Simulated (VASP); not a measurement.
# GaAs in VASP: a series of runs, part 3 of 3

VASP 6.6.1. The steps go on from the part before.

## 4. Single point, PBE

This run uses another cell than the first one.

Input file INCAR:

```
SYSTEM = GaAs
PREC = Accurate
ENCUT = 400
EDIFF = 1E-6
ISMEAR = 0
SIGMA = 0.02
LREAL = .False.
LASPH = .True.
NELM = 120
ALGO = Normal
ISIF = 2
LWAVE = .False.
LCHARG = .True.
LDIPOL = .True.
IDIPOL = 3
DIPOL = 0.5 0.5 0.500
GGA = PE
LELF = .True.
LVHAR = .True.
LVACPOTAV = .True.
NBANDS = 16
GGA_COMPAT = .False.
NELMDL = -8
```

Input file KPOINTS:

```
regular mesh
0
Gamma
  9 9 1
  0 0 0
```

Input file POSCAR:

```
GaAs
1.0
    4.1830000000      0.0000000000      0.0000000000
   -2.0915000000      3.6225842640      0.0000000000
    0.0000000000      0.0000000000     28.0000000000
Ga As
1 1
Direct
    0.3333333333      0.6666666667      0.5051071429
    0.6666666667      0.3333333333      0.4948928571
```

Potentials or basis: VASP PAW PBE potentials, release 64 (Ga_d, As).

Started as:

```console
> cat potpaw_PBE.64/Ga_d/POTCAR potpaw_PBE.64/As/POTCAR > POTCAR
> mpirun -np 1 vasp_std > vasp.out
```

OUTCAR:

```text
SYSTEM = GaAs
   PREC = Accurate
   ENCUT = 400
   EDIFF = 1E-6
   ISMEAR = 0
   LREAL = .False.
   LASPH = .True.
   NELM = 120
   ISIF = 2
   GGA = PE
   NELMDL = -8

 ion  position               nearest neighbor table
   1  0.333  0.667  0.505-   2 2.43   2 2.43   2 2.43
   2  0.667  0.333  0.495-   1 2.43   1 2.43   1 2.43

  LATTYP: Found a hexagonal cell.
 ALAT       =     4.1830000000
 C/A-ratio  =     6.6937604590

  Lattice vectors:

 A1 = (   4.1830000000,   0.0000000000,   0.0000000000)
 A2 = (  -2.0915000000,   3.6225842640,   0.0000000000)
 A3 = (   0.0000000000,   0.0000000000,  28.0000000000)

Analysis of symmetry for initial positions (statically):
=====================================================================
 Subroutine PRICEL returns:
 Original cell was already a primitive cell.

 Routine SETGRP: Setting up the symmetry group for a
 hexagonal supercell.

 Subroutine GETGRP returns: Found  6 space group operations
 (whereof  6 operations were pure point group operations)
 out of a pool of 24 trial point group operations.

The static configuration has the point symmetry C_3v.

Analysis of symmetry for dynamics (positions and initial velocities):
=====================================================================
 Subroutine PRICEL returns:
 Original cell was already a primitive cell.

 Routine SETGRP: Setting up the symmetry group for a
 hexagonal supercell.

 Subroutine GETGRP returns: Found  6 space group operations
 (whereof  6 operations were pure point group operations)
 out of a pool of 24 trial point group operations.

The dynamic configuration has the point symmetry C_3v.

 Subroutine INISYM returns: Found  6 space group operations
 (whereof  6 operations are pure point group operations),
 and found     1 'primitive' translations

----------------------------------------------------------------------------------------

                                     Primitive cell

  volume of cell :     424.2916

  direct lattice vectors                    reciprocal lattice vectors
     4.183000000  0.000000000  0.000000000     0.239062874  0.138023014  0.000000000
    -2.091500000  3.622584264  0.000000000     0.000000000  0.276046029  0.000000000
     0.000000000  0.000000000 28.000000000     0.000000000  0.000000000  0.035714286

  length of vectors
     4.183000000  4.183000000 28.000000000     0.276046029  0.276046029  0.035714286

  position of ions in fractional coordinates (direct lattice)
     0.333333333  0.666666667  0.505107143
     0.666666667  0.333333333  0.494892857

  ion indices of the primitive-cell ions
   primitive index   ion index
                 1           1
                 2           2

----------------------------------------------------------------------------------------

 KPOINTS: regular mesh

Automatic generation of k-mesh.
 Grid dimensions read from file:
 generate k-points for:    9    9    1

 Generating k-lattice:

  Cartesian coordinates                     Fractional coordinates (reciprocal lattice)
     0.026562542  0.015335890  0.000000000     0.111111111  0.000000000  0.000000000
     0.000000000  0.030671781  0.000000000     0.000000000  0.111111111  0.000000000
     0.000000000  0.000000000  0.035714286     0.000000000  0.000000000  1.000000000

  Length of vectors
     0.030671781  0.030671781  0.035714286

  Shift w.r.t. Gamma in fractional coordinates (k-lattice)
     0.000000000  0.000000000  0.000000000

 Subroutine IBZKPT returns following result:
 ===========================================

 Found     12 irreducible k-points:

 Following reciprocal coordinates:
            Coordinates               Weight
  0.000000  0.000000  0.000000      1.000000
  0.111111 -0.000000  0.000000      6.000000
  0.222222 -0.000000  0.000000      6.000000
  0.333333 -0.000000  0.000000      6.000000
  0.444444 -0.000000  0.000000      6.000000
  0.111111  0.111111  0.000000      6.000000
  0.222222  0.111111  0.000000     12.000000
  0.333333  0.111111  0.000000     12.000000
  0.444444  0.111111  0.000000      6.000000
  0.222222  0.222222  0.000000      6.000000
  0.333333  0.222222  0.000000     12.000000
  0.333333  0.333333  0.000000      2.000000
   k-points           NKPTS =     12   k-points in BZ     NKDIM =     12   number of bands    NBANDS=     16
   number of dos      NEDOS =    301   number of ions     NIONS =      2
   total plane-waves  NPLWV = 150528
   dimension x,y,z NGX =    28 NGY =   28 NGZ =  192
   dimension x,y,z NGXF=    56 NGYF=   56 NGZF=  384
   ions per type =               1   1
   NGX,Y,Z   is equivalent  to a cutoff of  11.13, 11.13, 11.40 a.u.
   NGXF,Y,Z  is equivalent  to a cutoff of  22.26, 22.26, 22.80 a.u.
 SYSTEM =  GaAs
   PREC   = accura    normal or accurate (medium, high low for compatibility)
   ISTART =      0    job   : 0-new  1-cont  2-samecut
   ICHARG =      2    charge: 1-file 2-atom 10-const
   ISPIN  =      1    spin polarized calculation?
   LNONCOLLINEAR =      F non collinear calculations
   LSORBIT =      F    spin-orbit coupling
   LASPH  =      T    aspherical Exc in radial PAW
   ENCUT  =  400.0 eV  29.40 Ry    5.42 a.u.   6.82  6.82 45.66*2*pi/ulx,y,z
   NELM   =    120;   NELMIN=  2; NELMDL= -8     # of ELM steps
   EDIFF  = 0.1E-05   stopping-criterion for ELM
   LREAL  =      F    real-space projection
   EDIFFG = 0.1E-04   stopping-criterion for IOM
   NSW    =      0    number of steps for IOM
   IBRION =     -1    ionic relax: 0-MD 1-quasi-New 2-CG
   NFREE  =      0    steps in history (QN), initial steepest desc. (CG)
   ISIF   =      2    stress and relaxation
   ISYM   =      2    0-nonsym 1-usesym 2-fastsym
   POTIM  = 0.5000    time-step for ionic-motion
   TEBEG  =    0.0;   TEEND  =   0.0 temperature during run
   PSTRESS=    0.0 pullay stress
   NELECT =      18.0000    total number of electrons
   NUPDOWN=      -1.0000    fix difference up-down
   EMIN   =  10.00;   EMAX   =-10.00  energy-range for DOS
   EFERMI =   0.00;   METHOD = LEGACY
   ISMEAR =     0;   SIGMA  =   0.02  broadening in eV -4-tet -1-fermi 0-gaus
   EFERMI_NEDOS =   21; number of points for ismear=-14 and -15
   IALGO  =     38    algorithm
   IMIX   =      4    mixing-type and parameters
     AMIX     =   0.40;   BMIX     =  1.00
     AMIX_MAG =   1.60;   BMIX_MAG =  1.00
  volume/ion in A,a.u.               =     212.15      1431.63
  Fermi-wavevector in a.u.,A,eV,Ry     =   0.570967  1.078971  4.435542  0.326003
  Thomas-Fermi vector in A             =   1.611237
   LORBIT       =      0    0 simple, 1 ext, 2 COOP (PROOUT), +10 PAW based schemes
   GGA     = PE    functional components
   LHFCALC =     F    Hartree Fock is set to
   AEXX    =    0.0000 exact exchange contribution
   IVDW    =     0    specifies the selected vdW correction
   LEPSILON=     F    determine dielectric tensor
   LRPA    =     F    only Hartree local field effects (RPA)
 non-spin polarized calculation
 Gauss-broadening in eV      SIGMA  =   0.02
  energy-cutoff  :      400.00
  volume of cell :      424.29
 maximum number of plane-waves:      7749
 NGX is ok and might be reduce to    28
   NGX = 13   NGY = 13   NGZ = 91

 dipolmoment           0.000000      0.000000      0.000001 electrons x Angstroem

 number of electron      18.0000009 magnetization

 dipolmoment           0.000000      0.000000     -0.030875 electrons x Angstroem

 Free energy of the ion-electron system (eV)
  ---------------------------------------------------
  ext. energy  EPLUGINS =         0.00000000
  ---------------------------------------------------
  free energy    TOTEN  =        -7.36441499 eV

  energy without entropy =       -7.36413637  energy(sigma->0) =       -7.36427568

 E-fermi :  -4.2236     XC(G=0):  -1.5275

 val. band max:       -4.2236215046   @ k =   0.3333   0.3333   0.0000
 cond. band min:      -3.2127437836   @ k =   0.1111  -0.0000   0.0000
 fundamental gap:      1.0108777210
 Fermi energy:        -4.2236215046

 k-point     1 :       0.0000    0.0000    0.0000
  band No.  band energies     occupation
      1     -19.1045      2.00000
      2     -19.0012      2.00000
      3     -19.0012      2.00000
      4     -18.9745      2.00000
      5     -18.9745      2.00000
      6     -15.3993      2.00000
[... 205 lines left out ...]
      3     -18.9939      2.00000
      4     -18.9843      2.00000
      5     -18.9543      2.00000
      6     -13.9729      2.00000
[... 8 lines left out ...]
     15       3.2007      0.00000
     16       3.6608      0.00000

------------------------ aborting loop because EDIFF is reached ----------------------------------------

  FORCE on cell =-STRESS in cart. coord.  units (eV):
  Direction    XX          YY          ZZ          XY          YZ          ZX
  --------------------------------------------------------------------------------------
  -------------------------------------------------------------------------------------
  Total       -1.3831781     -1.3831781      0.0070590      0.0000000      0.0000000      0.0000000
  in kB       -5.2230515     -5.2230515      0.0266556      0.0000000      0.0000000      0.0000000
  external PRESSURE =      -3.4731491 kB  Pullay stress =       0.0000000 kB

 VOLUME and BASIS-vectors are now :
 -----------------------------------------------------------------------------
  energy-cutoff  :      400.00
  volume of cell :      424.29
      direct lattice vectors                 reciprocal lattice vectors
     4.183000000  0.000000000  0.000000000     0.239062874  0.138023014  0.000000000
    -2.091500000  3.622584264  0.000000000     0.000000000  0.276046029  0.000000000
     0.000000000  0.000000000 28.000000000     0.000000000  0.000000000  0.035714286

 POSITION                                       TOTAL-FORCE (eV/Angst)
 -----------------------------------------------------------------------------------
     -0.00000      2.41506     14.14300         0.000000      0.000000      0.234152
      2.09150      1.20753     13.85700        -0.000000     -0.000000     -0.234152
 -----------------------------------------------------------------------------------
    total drift:                               -0.000004      0.000002      0.000034

  FREE ENERGIE OF THE ION-ELECTRON SYSTEM (eV)
  ---------------------------------------------------
  free  energy   TOTEN  =        -7.3644149862 eV

  energy  without entropy=       -7.3641363741  energy(sigma->0) =       -7.36427568

 vacuum level on the upper side and lower side of the slab         0.767         1.136
```

OSZICAR:

```text
N       E                     dE             d eps       ncg     rms          rms(c)
DAV:   1     0.674516488902E+02    0.67452E+02   -0.62638E+03   480   0.646E+02
DAV:   2    -0.775611947703E+00   -0.68227E+02   -0.66424E+02   472   0.150E+02
DAV:   3    -0.734361102709E+01   -0.65680E+01   -0.65348E+01   472   0.470E+01
[... 17 lines left out ...]
DAV:  21    -0.736439827186E+01   -0.21761E-04   -0.94511E-07   384   0.356E-03    0.523E-04
DAV:  22    -0.736440711486E+01   -0.88430E-05   -0.35574E-07   368   0.276E-03    0.334E-04
DAV:  23    -0.736441295672E+01   -0.58419E-05   -0.20166E-07   400   0.143E-03    0.155E-04
DAV:  24    -0.736441427824E+01   -0.13215E-05   -0.28012E-08   408   0.832E-04    0.825E-05
DAV:  25    -0.736441498621E+01   -0.70797E-06   -0.82790E-09   400   0.416E-04
   1 F= -.73644150E+01 E0= -.73642757E+01  d E =-.278612E-03
```

It took 2.1 min on 1 thread of Intel Xeon 8481C, shared host; peak memory 0.39 GiB.

Results:

| Quantity | Value |
| --- | --- |
| Free energy | -7.3644 eV |
| Largest force | 0.234 eV/Å |
| Band gap on the k mesh | zero (bands 9 and 10 overlap by 0.26 eV) |

Forces on the atoms (eV/Å):
```
Ga   0.000  0.000  0.234
As   0.000  0.000 -0.234
```

Levels at points of the mesh, in eV from the Fermi level:
```tsv
k point	band 6	band 7	band 8	band 9	band 10	band 11	band 12	band 13
(0.00, 0.00, 0.00)	-11.18	-2.08	-0.78	-0.78	-0.26	3.88	4.40	4.40
```

## 5. Summary

```csv
cell,gap on the mesh (eV),largest force (eV/Å)
"a = 3.792, b = 3.792, c = 28.000 Å, angles 90.0, 90.0, 120.0°, 2 atoms, atomic positions A",2.07,0.73
"a = 4.183, b = 4.183, c = 28.000 Å, angles 90.0, 90.0, 120.0°, 2 atoms, atomic positions B",0.08,0.19
"a = 4.183, b = 4.183, c = 28.000 Å, angles 90.0, 90.0, 120.0°, 2 atoms, atomic positions A",none,0.23
```

Alike in all rows: task single point; level PBE; potentials or basis VASP PAW PBE potentials, release 64 (Ga_d, As); no spin polarisation; k mesh 9 × 9 × 1; cutoff (eV) 400; smearing gaussian 0.02 eV.

Caveats: semilocal functionals underestimate gaps, and a narrow one can read as zero (at least some runs).

Total energies depend on the potentials used, so only differences within one code and one set of settings carry meaning.

The gap in the log of VASP goes by the Fermi energy; the results here count the filled bands.